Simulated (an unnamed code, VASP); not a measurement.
## Two plane-wave programs on C

The input INCAR:

```
  ALGO = Normal
  DIPOL = 0.5 0.5 0.500
  EDIFF = 1E-6
  ENCUT = 520
  GGA = PS
  IDIPOL = 3
  ISIF = 2
  ISMEAR = 0
  LASPH = True
  LCHARG = True
  LDIPOL = True
  LELF = True
  LREAL = Auto
  LVACPOTAV = True
  LVHAR = True
  LWAVE = False
  NBANDS = 56
  NELM = 100
  PREC = Accurate
  SIGMA = 0.1
```

The input KPOINTS:

```
k-points
0
Gamma
  8 4 1
```

File POSCAR:

```
C
1.0
    4.2587908135      0.0000000000      0.0000000000
    0.0000000000      8.8704720420      0.0000000000
    0.0000000000      0.0000000000     25.6310928235
C
20
Direct
    0.1666666667      0.9615826058      0.2926133525
    0.8333333333      0.9615826058      0.2926133525
    0.6666666667      0.9231652116      0.3386992742
    0.3333333333      0.9231652116      0.3386992742
    0.1666666667      0.8847478174      0.3847851958
    0.8333333333      0.8847478174      0.3847851958
    0.6666666667      0.8463304232      0.4308711175
    0.3333333333      0.8463304232      0.4308711175
    0.1666666667      0.8079130290      0.4769570392
    0.8333333333      0.8079130290      0.4769570392
    0.6666666667      0.7694956348      0.5230429608
    0.3333333333      0.7694956348      0.5230429608
    0.1666666667      0.7310782406      0.5691288825
    0.8333333333      0.7310782406      0.5691288825
    0.6666666667      0.6926608464      0.6152148042
    0.3333333333      0.6926608464      0.6152148042
    0.1666666667      0.6542434522      0.6613007258
    0.8333333333      0.6542434522      0.6613007258
    0.6666666667      0.6158260580      0.7073866475
    0.3333333333      0.6158260580      0.7073866475
```

Input for the unnamed code:

```yaml
crystal:
  lattice:
    - [4.2587908135, 0.0, 0.0]
    - [0.0, 8.870472042, 0.0]
    - [0.0, 0.0, 25.6310928235]
  atoms:
    - { symbol: C, position: [0.1666666667, 0.9615826058, 0.2926133525] }
    - { symbol: C, position: [0.8333333333, 0.9615826058, 0.2926133525] }
    - { symbol: C, position: [0.6666666667, 0.9231652116, 0.3386992742] }
    - { symbol: C, position: [0.3333333333, 0.9231652116, 0.3386992742] }
    - { symbol: C, position: [0.1666666667, 0.8847478174, 0.3847851958] }
    - { symbol: C, position: [0.8333333333, 0.8847478174, 0.3847851958] }
    - { symbol: C, position: [0.6666666667, 0.8463304232, 0.4308711175] }
    - { symbol: C, position: [0.3333333333, 0.8463304232, 0.4308711175] }
    - { symbol: C, position: [0.1666666667, 0.807913029, 0.4769570392] }
    - { symbol: C, position: [0.8333333333, 0.807913029, 0.4769570392] }
    - { symbol: C, position: [0.6666666667, 0.7694956348, 0.5230429608] }
    - { symbol: C, position: [0.3333333333, 0.7694956348, 0.5230429608] }
    - { symbol: C, position: [0.1666666667, 0.7310782406, 0.5691288825] }
    - { symbol: C, position: [0.8333333333, 0.7310782406, 0.5691288825] }
    - { symbol: C, position: [0.6666666667, 0.6926608464, 0.6152148042] }
    - { symbol: C, position: [0.3333333333, 0.6926608464, 0.6152148042] }
    - { symbol: C, position: [0.1666666667, 0.6542434522, 0.6613007258] }
    - { symbol: C, position: [0.8333333333, 0.6542434522, 0.6613007258] }
    - { symbol: C, position: [0.6666666667, 0.615826058, 0.7073866475] }
    - { symbol: C, position: [0.3333333333, 0.615826058, 0.7073866475] }
basis:
  ecutwfc: 420
kpoints:
  mp_grid: { grid: [8, 4, 1] }
hamiltonian:
  xc: pbesol
scf:
  occupations: { method: gaussian, width: 0.1 }
output:
  forces: true
  stress: true
  eigenvalues: true
  write_density: true
  write_potential: true
  elf: true
  volumetric_format: npy
efield:
  axis: 3
  dipole_correction: true
  ramp_width: 0.04
```

Alike in both runs: task single point; functional PBEsol; k mesh 8 × 4 × 1; occupations gaussian, width 0.1 eV; no spin polarisation.

```csv
,VASP,unnamed code
version,VASP 6.6.1,unnamed code
potentials or method,"VASP PAW PBE potentials, release 64 (C)","scalar-relativistic, plane waves, PAW"
plane-wave cutoff (eV),520,420
valence electrons in the cell,80,80
```

```tsv
	VASP	unnamed code	unnamed code less VASP
gap on the k mesh at the Fermi level (eV)	none	none	-
rms of the force components (eV/Å)	1.868	1.879	+0.0109
work function, face that differs most (eV)	6.02	6.03	+0.007
```

VASP's potentials were made for PBE, not for PBEsol. Atom by atom the forces differ by 0.015 eV/Å (rms over components). A gap of «none» marks a metal or a gap that the smearing closes. With one functional, cell and mesh, what is left measures potentials, basis and numerics. The unnamed code's warnings: xc potential rough in thin density.

How long it took:

- unnamed code: 102 s of wall time on 2 threads of an Intel Xeon at 2.5 GHz (Skylake/Cascade Lake), started by `dft run input.yaml --threads 2 --pin off --max-ram 5120MiB --backend cpu --events-out ev --progress --plain --runs-dir out`.

Each time is that of a single run on a host shared with other jobs, which can slow it. A run may also have computed things that aren't shown. The unnamed code was a development build.
